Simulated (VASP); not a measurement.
# Se (P6_3/mmc) in VASP: a series of runs, part 2 of 2

VASP 6.6.1.

## (3) Single point, PBE

Contents of INCAR:

```
SYSTEM = Se
ALGO = Normal
EDIFF = 1E-6
ENCUT = 520
GGA = PE
ISIF = 2
ISMEAR = -1
LASPH = .True.
LCHARG = .True.
LELF = .True.
LREAL = .False.
LVHAR = .True.
LWAVE = .False.
NBANDS = 13
NELM = 100
PREC = Accurate
SIGMA = 0.08
```

Contents of KPOINTS:

```
k-points
0
Gamma
  14 14 8
  0 0 0
```

Contents of POSCAR:

```
Se
1.0
    3.6647948451      0.0000000000      0.0000000000
   -1.8323974225      3.1738054355      0.0000000000
    0.0000000000      0.0000000000      3.8366401481
Se
2
Direct
    0.3333333333      0.6666666667      0.2500000000
    0.6666666667      0.3333333333      0.7500000000
```

Potentials or basis: VASP PAW PBE potentials, release 64 (Se).

Command:

```sh
$ cat potpaw_PBE.64/Se/POTCAR > POTCAR
$ mpirun -np 1 vasp_std > vasp.out
```

OUTCAR:

```text
SYSTEM = Se
   EDIFF = 1E-6
   ENCUT = 520
   GGA = PE
   ISIF = 2
   ISMEAR = -1
   LASPH = .True.
   LREAL = .False.
   NELM = 100
   PREC = Accurate

 ion  position               nearest neighbor table
   1  0.333  0.667  0.250-
   2  0.667  0.333  0.750-

  LATTYP: Found a hexagonal cell.
 ALAT       =     3.6647948451
 C/A-ratio  =     1.0468908384

  Lattice vectors:

 A1 = (   3.6647948451,   0.0000000000,   0.0000000000)
 A2 = (  -1.8323974225,   3.1738054355,   0.0000000000)
 A3 = (   0.0000000000,   0.0000000000,   3.8366401481)

Analysis of symmetry for initial positions (statically):
=====================================================================
 Subroutine PRICEL returns:
 Original cell was already a primitive cell.

 Routine SETGRP: Setting up the symmetry group for a
 hexagonal supercell.

 Subroutine GETGRP returns: Found 24 space group operations
 (whereof 12 operations were pure point group operations)
 out of a pool of 24 trial point group operations.

The static configuration has the point symmetry D_3d.
 The point group associated with its full space group is D_6h.

Analysis of symmetry for dynamics (positions and initial velocities):
=====================================================================
 Subroutine PRICEL returns:
 Original cell was already a primitive cell.

 Routine SETGRP: Setting up the symmetry group for a
 hexagonal supercell.

 Subroutine GETGRP returns: Found 24 space group operations
 (whereof 12 operations were pure point group operations)
 out of a pool of 24 trial point group operations.

The dynamic configuration has the point symmetry D_3d.
 The point group associated with its full space group is D_6h.

 Subroutine INISYM returns: Found 24 space group operations
 (whereof 12 operations are pure point group operations),
 and found     1 'primitive' translations

----------------------------------------------------------------------------------------

                                     Primitive cell

  volume of cell :      44.6253

  direct lattice vectors                    reciprocal lattice vectors
     3.664794845  0.000000000  0.000000000     0.272866570  0.157539588  0.000000000
    -1.832397422  3.173805435  0.000000000     0.000000000  0.315079176  0.000000000
     0.000000000  0.000000000  3.836640148     0.000000000  0.000000000  0.260644721

  length of vectors
     3.664794845  3.664794845  3.836640148     0.315079176  0.315079176  0.260644721

  position of ions in fractional coordinates (direct lattice)
     0.333333333  0.666666667  0.250000000
     0.666666667  0.333333333  0.750000000

  ion indices of the primitive-cell ions
   primitive index   ion index
                 1           1
                 2           2

----------------------------------------------------------------------------------------

 KPOINTS: k-points

Automatic generation of k-mesh.
 Grid dimensions read from file:
 generate k-points for:   14   14    8

 Generating k-lattice:

  Cartesian coordinates                     Fractional coordinates (reciprocal lattice)
     0.019490469  0.011252828  0.000000000     0.071428571 -0.000000000  0.000000000
     0.000000000  0.022505655  0.000000000     0.000000000  0.071428571  0.000000000
     0.000000000  0.000000000  0.032580590     0.000000000  0.000000000  0.125000000

  Length of vectors
     0.022505655  0.022505655  0.032580590

  Shift w.r.t. Gamma in fractional coordinates (k-lattice)
     0.000000000  0.000000000  0.000000000

 Subroutine IBZKPT returns following result:
 ===========================================

 Found    120 irreducible k-points:

 Following reciprocal coordinates:
            Coordinates               Weight
  0.000000  0.000000  0.000000      1.000000
  0.071429  0.000000  0.000000      6.000000
  0.142857  0.000000  0.000000      6.000000
  0.214286 -0.000000  0.000000      6.000000
  0.285714  0.000000  0.000000      6.000000
  0.357143 -0.000000  0.000000      6.000000
[... 16 lines left out ...]
  0.285714  0.285714  0.000000      6.000000
  0.357143  0.285714  0.000000      6.000000
 [... further k-points ...]
   k-points           NKPTS =    120   k-points in BZ     NKDIM =    120   number of bands    NBANDS=     13
   number of dos      NEDOS =    301   number of ions     NIONS =      2
   total plane-waves  NPLWV =  23520
   dimension x,y,z NGX =    28 NGY =   28 NGZ =   30
   dimension x,y,z NGXF=    56 NGYF=   56 NGZF=   60
   ions per type =               2
   NGX,Y,Z   is equivalent  to a cutoff of  12.70, 12.70, 13.00 a.u.
   NGXF,Y,Z  is equivalent  to a cutoff of  25.40, 25.40, 26.00 a.u.
 SYSTEM =  Se
   PREC   = accura    normal or accurate (medium, high low for compatibility)
   ISTART =      0    job   : 0-new  1-cont  2-samecut
   ICHARG =      2    charge: 1-file 2-atom 10-const
   ISPIN  =      1    spin polarized calculation?
   LNONCOLLINEAR =      F non collinear calculations
   LSORBIT =      F    spin-orbit coupling
   LASPH  =      T    aspherical Exc in radial PAW
   ENCUT  =  520.0 eV  38.22 Ry    6.18 a.u.   6.81  6.81  7.13*2*pi/ulx,y,z
   NELM   =    100;   NELMIN=  2; NELMDL= -5     # of ELM steps
   EDIFF  = 0.1E-05   stopping-criterion for ELM
   LREAL  =      F    real-space projection
   EDIFFG = 0.1E-04   stopping-criterion for IOM
   NSW    =      0    number of steps for IOM
   IBRION =     -1    ionic relax: 0-MD 1-quasi-New 2-CG
   NFREE  =      0    steps in history (QN), initial steepest desc. (CG)
   ISIF   =      2    stress and relaxation
   ISYM   =      2    0-nonsym 1-usesym 2-fastsym
   POTIM  = 0.5000    time-step for ionic-motion
   TEBEG  =    0.0;   TEEND  =   0.0 temperature during run
   PSTRESS=    0.0 pullay stress
   NELECT =      12.0000    total number of electrons
   NUPDOWN=      -1.0000    fix difference up-down
   EMIN   =  10.00;   EMAX   =-10.00  energy-range for DOS
   EFERMI =   0.00;   METHOD = LEGACY
   ISMEAR =    -1;   SIGMA  =   0.08  broadening in eV -4-tet -1-fermi 0-gaus
   EFERMI_NEDOS =   21; number of points for ismear=-14 and -15
   IALGO  =     38    algorithm
   IMIX   =      4    mixing-type and parameters
     AMIX     =   0.40;   BMIX     =  1.00
     AMIX_MAG =   1.60;   BMIX_MAG =  1.00
  volume/ion in A,a.u.               =      22.31       150.57
  Fermi-wavevector in a.u.,A,eV,Ry     =   1.056675  1.996827 15.191759  1.116563
  Thomas-Fermi vector in A             =   2.191920
   LORBIT       =      0    0 simple, 1 ext, 2 COOP (PROOUT), +10 PAW based schemes
   GGA     = PE    functional components
   LHFCALC =     F    Hartree Fock is set to
   AEXX    =    0.0000 exact exchange contribution
   IVDW    =     0    specifies the selected vdW correction
   LEPSILON=     F    determine dielectric tensor
   LRPA    =     F    only Hartree local field effects (RPA)
 non-spin polarized calculation
  energy-cutoff  :      520.00
  volume of cell :       44.63
 maximum number of plane-waves:      1222
 NGX is ok and might be reduce to    28

 number of electron      12.0000001 magnetization

 Free energy of the ion-electron system (eV)
  ---------------------------------------------------
  ext. energy  EPLUGINS =         0.00000000
  ---------------------------------------------------
  free energy    TOTEN  =        -6.29698935 eV

  energy without entropy =       -6.27264288  energy(sigma->0) =       -6.28481611

 E-fermi :   4.6685     XC(G=0): -10.0255

 val. band max:        4.6676952936   @ k =   0.2143  -0.0000   0.0000
 cond. band min:       4.6819918414   @ k =   0.0714   0.0000   0.3750
 fundamental gap:      0.0142965478
 Fermi energy:         4.6685379117

 k-point     1 :       0.0000    0.0000    0.0000
  band No.  band energies     occupation
      1     -11.2542      2.00000
      2      -5.5237      2.00000
      3      -0.0706      2.00000
      4       2.4089      2.00000
      5       2.4089      2.00000
      6       5.5106      0.00005
      7       5.5106      0.00005
      8       8.0324      0.00000
      9       8.9154      0.00000
     10      11.8984      0.00000
     11      14.6964      0.00000
     12      14.6964      0.00000
     13      16.4053      0.00000
[... 353 lines left out ...]
 k-point    24 :       0.3571    0.2857    0.0000
  band No.  band energies     occupation
      1      -8.7305      2.00000
      2      -8.2846      2.00000
      3      -1.1059      2.00000
      4       2.7552      2.00000
      5       2.8227      2.00000
      6       3.3084      2.00000
      7       3.3877      2.00000
      8       6.0683      0.00000
      9      11.7382      0.00000
     10      11.9152      0.00000
     11      13.4400      0.00000
     12      13.8965      0.00000
     13      20.0954      0.00000

 [... further k-points ...]
[... 5 lines left out ...]
  --------------------------------------------------------------------------------------
  -------------------------------------------------------------------------------------
  Total        0.0062492      0.0062492      0.0091733      0.0000000     -0.0000000      0.0000000
  in kB        0.2243657      0.2243657      0.3293498      0.0000000     -0.0000000      0.0000000
  external PRESSURE =       0.2593604 kB  Pullay stress =       0.0000000 kB

 VOLUME and BASIS-vectors are now :
 -----------------------------------------------------------------------------
  energy-cutoff  :      520.00
  volume of cell :       44.63
      direct lattice vectors                 reciprocal lattice vectors
     3.664794845  0.000000000  0.000000000     0.272866570  0.157539588  0.000000000
    -1.832397422  3.173805435  0.000000000     0.000000000  0.315079176  0.000000000
     0.000000000  0.000000000  3.836640148     0.000000000  0.000000000  0.260644721

 POSITION                                       TOTAL-FORCE (eV/Angst)
 -----------------------------------------------------------------------------------
     -0.00000      2.11587      0.95916         0.000000     -0.000000      0.000000
      1.83240      1.05794      2.87748        -0.000000      0.000000      0.000000
 -----------------------------------------------------------------------------------
    total drift:                               -0.000000      0.000000     -0.000000

  FREE ENERGIE OF THE ION-ELECTRON SYSTEM (eV)
  ---------------------------------------------------
  free  energy   TOTEN  =        -6.2969893502 eV

  energy  without entropy=       -6.2726428793  energy(sigma->0) =       -6.28481611
```

Run time: 54 s. Hardware: 1 thread of Intel Xeon Platinum 8488C (Sapphire Rapids), shared host; peak memory 0.19 GiB.

What came out:

```
Free energy            : -6.2970 eV
Pressure               : 0.0 GPa
Band gap on the k mesh : zero (bands 6 and 7 overlap by 2.12 eV)
```

## (4) Relaxation of shape and atoms at fixed volume, PBE

This run uses another cell than the first one, of 16.96 Å³/atom.

Contents of INCAR:

```
SYSTEM = Se
PREC = Accurate
ENCUT = 600
EDIFF = 1E-6
ISMEAR = -1
SIGMA = 0.08
LREAL = .FALSE.
LASPH = .TRUE.
NELM = 100
ALGO = Normal
ISIF = 4
LWAVE = .FALSE.
LCHARG = .FALSE.
GGA = PE
IBRION = 2
NSW = 50
EDIFFG = -0.005
```

Contents of KPOINTS:

```
regular mesh
0
G
  14 14 8
  0 0 0
```

Contents of POSCAR:

```
Se
1.0
    3.3444204113      0.0000000000      0.0000000000
   -1.6722102057      2.8963530372      0.0000000000
    0.0000000000      0.0000000000      3.5012430886
Se
2
Direct
    0.3333333333      0.6666666667      0.2500000000
    0.6666666667      0.3333333333      0.7500000000
```

Command:

```sh
$ cat potpaw_PBE.64/Se/POTCAR > POTCAR
$ mpirun -np 1 vasp_std > vasp.out
```

Run time: 89 s. Hardware: 1 thread of Intel Xeon Platinum 8488C (Sapphire Rapids), shared host; peak memory 0.18 GiB.

It converged, with:

```
Free energy               : -5.5807 eV
Energy gained by relaxing : 80.8 meV/atom
Ionic steps               : 4
Pressure after relaxing   : 26.8 GPa
Band gap on the k mesh    : zero (bands 6 and 7 overlap by 3.84 eV)
```

Step by step:
```
step  energy change (eV)  largest force (eV/Å)  pressure (GPa)  volume (Å³)
   1              0.0000                0.0000           33.50        33.92
   2             -0.1436                0.0000           28.95        33.92
   3             -0.1614                0.0000           26.98        33.92
   4             -0.1615                0.0000           26.81        33.92
```

Final structure:
```
CELL_PARAMETERS angstrom
3.20347 0.00000 0.00000
-1.60174 2.77429 0.00000
0.00000 0.00000 3.81612
ATOMIC_POSITIONS crystal
Se 0.33333 0.66667 0.25000
Se 0.66667 0.33333 0.75000
```

Levels at points of the mesh, in eV from the Fermi level:
```csv
k point,band 3,band 4,band 5,band 6,band 7,band 8,band 9,band 10
"(0.00, 0.00, 0.00)",-7.43,-1.61,-1.61,1.75,1.75,4.20,5.34,8.75
"(0.50, 0.00, 0.00)",-5.41,-4.29,-4.12,-2.16,-1.49,2.94,3.03,9.48
"(0.00, 0.00, 0.50)",0.07,0.07,0.15,0.15,0.15,0.15,8.73,8.73
"(0.50, 0.00, 0.50)",-8.28,-8.28,-1.72,-1.72,1.28,1.28,8.73,8.73
```

## (5) Relaxation of cell and atoms, PBE

This run uses another cell than the first one, of 21.00 Å³/atom.

Contents of INCAR:

```
  PREC = Accurate
  ENCUT = 600
  EDIFF = 1E-7
  ISMEAR = -1
  SIGMA = 0.08
  LREAL = F
  LASPH = T
  NELM = 80
  ALGO = Normal
  ISIF = 3
  LWAVE = F
  LCHARG = F
  GGA = PE
  IBRION = 2
  NSW = 60
  EDIFFG = -0.005
```

Contents of KPOINTS:

```
regular mesh
0
Gamma
  14 14 8
```

Contents of POSCAR:

```
Se
1.0
    3.1050448770      0.0000000000      0.0000000000
   -1.5525224385      2.6890477434      0.0000000000
    0.0000000000      0.0000000000      5.0301727007
Se
2
Direct
    0.3333333333      0.6666666667      0.2500000000
    0.6666666667      0.3333333333      0.7500000000
```

Command:

```sh
$ cat potpaw_PBE.64/Se/POTCAR > POTCAR
$ mpirun -np 1 vasp_std > vasp.out
```

Run time: 10 min. Hardware: 1 thread of Intel Xeon Platinum 8488C (Sapphire Rapids), shared host; peak memory 0.22 GiB.

Results (log left out):

```yaml
Free_energy: -6.2966 eV
Relaxed_volume: 22.32 Å³/atom
Relaxed_cell: a = 3.666 Å, b = 3.666 Å, c = 3.836 Å, α = 90.00°, β = 90.00°, γ = 120.00°
Space_group_after_relaxing_to_0.1_Å: P6_3/mmc (No. 194)
Energy_gained_by_relaxing: 354.1 meV/atom
Ionic_steps: 21
Pressure_after_relaxing: 0.0 GPa
Band_gap_on_the_k_mesh: zero (bands 6 and 7 overlap by 2.12 eV)
```

The path:
```csv
step,energy change (eV),largest force (eV/Å),pressure (GPa),volume (Å³)
1,0.0000,0.0000,-1.82,42.00
2,-0.0626,0.0000,0.43,40.54
3,-0.1290,0.0000,13.14,36.08
4,-0.1429,0.0000,6.65,37.87
5,-0.1468,0.0000,8.50,37.30
6,-0.1603,0.0000,8.92,37.21
7,-0.1981,0.0000,10.36,36.95
8,-0.2518,0.0000,14.17,36.35
9,-0.0996,0.0000,25.98,34.85
10,-0.2593,0.0000,16.17,36.05
11,-0.3316,0.0000,15.25,36.55
12,-0.4755,0.0000,13.43,37.96
13,-0.4543,0.0000,11.41,40.39
14,-0.5728,0.0000,6.97,42.15
15,-0.6743,0.0000,-0.04,45.87
16,-0.6753,0.0000,-0.65,46.28
17,-0.6824,0.0000,-0.66,46.14
18,-0.6984,0.0000,-0.69,45.73
19,-0.7059,0.0000,-0.68,44.85
20,-0.7072,0.0000,-0.70,45.12
21,-0.7082,0.0000,0.00,44.64
```

Final structure:
```
Se
1.0
     3.66570    0.00000    0.00000
    -1.83285    3.17459    0.00000
     0.00000    0.00000    3.83596
Se
2
Direct
  0.33333 0.66667 0.25000
  0.66667 0.33333 0.75000
```

Levels at points of the mesh, in eV from the Fermi level:
| k point | band 2 | band 3 | band 4 | band 5 | band 6 | band 7 | band 8 | band 9 | band 10 |
| --- | --- | --- | --- | --- | --- | --- | --- | --- | --- |
| (0.00, 0.00, 0.00) | -10.19 | -4.73 | -2.26 | -2.26 | 0.84 | 0.84 | 3.36 | 4.25 | 7.23 |
| (0.50, 0.00, 0.00) | -12.38 | -4.15 | -3.80 | -2.69 | -0.73 | -0.57 | 2.26 | 4.21 | 9.83 |
| (0.00, 0.00, 0.50) | -13.85 | -1.07 | -1.07 | -0.62 | -0.62 | -0.62 | -0.62 | 8.16 | 8.16 |
| (0.50, 0.00, 0.50) | -12.80 | -6.14 | -6.14 | -1.62 | -1.62 | 1.15 | 1.15 | 8.81 | 8.81 |

Caveat: a cell axis changed by over 15 % at a fixed basis, so the end point is rough.

## (6) The runs side by side

| task | cell | cutoff (eV) | gap on the mesh (eV) | pressure (GPa) |
| --- | --- | --- | --- | --- |
| single point | a = 3.665, b = 3.665, c = 3.837 Å, angles 90.0, 90.0, 120.0°, 2 atoms | 520 | none | 0.0 |
| relaxation of shape and atoms at fixed volume | relaxed from a = 3.344, b = 3.344, c = 3.501 Å, angles 90.0, 90.0, 120.0°, 2 atoms | 600 | none | 26.8 |
| relaxation of cell and atoms | relaxed from a = 3.105, b = 3.105, c = 5.030 Å, angles 90.0, 90.0, 120.0°, 2 atoms | 600 | none | 0.0 |

Alike in all rows: level PBE; potentials or basis VASP PAW PBE potentials, release 64 (Se); no spin polarisation; k mesh 14 × 14 × 8; smearing fermi-dirac 0.08 eV.

Caveats: a cell axis changed by over 15 % at a fixed basis, so the end point is rough (at least some runs).

Absolute energies hang on the potentials; compare differences alone.
